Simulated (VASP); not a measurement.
Hf7AuO16 (a cell with a defect), 24 atoms in the cell. The cell holds a defect, 24 atoms: a = 7.234 Å, b = 7.234 Å, c = 7.234 Å, α = 60.00°, β = 60.00°, γ = 60.00°. 

- Program: VASP 6.6.1
- Task: electric field gradients
- Functional: PBE
- Potentials or basis: VASP PAW PBE potentials, release 64 (Au, Hf_pv, O)
- Cutoff: 520 eV
- k mesh: 3 × 3 × 3
- Occupations: fermi-dirac, width 0.01 eV
- Spin: no spin polarisation
- Dipole correction: no
- Charge: -1
- Further INCAR settings: LREAL = Auto; ALGO = Normal; EDIFF = 1e-08; NBANDS = 106; NELECT = 178.0

Potentials or basis: VASP PAW PBE potentials, release 64 (Au, Hf_pv, O).

Command:

```console
$ cat potpaw_PBE.64/Au/POTCAR potpaw_PBE.64/Hf_pv/POTCAR potpaw_PBE.64/O/POTCAR > POTCAR
$ mpirun -np 1 vasp_std > vasp.out
```

Hardware: 1 thread of Intel(R) Xeon(R) Platinum 8259CL CPU @ 2.50GHz (Skylake/Cascade Lake) (shared host).

How long does it take, and how much memory?

Run time: 5.7 min on 1 thread of Intel(R) Xeon(R) Platinum 8259CL CPU @ 2.50GHz (Skylake/Cascade Lake), with other jobs on the host, peak memory 0.43 GiB. Counts: scf iterations 19, k points 4.
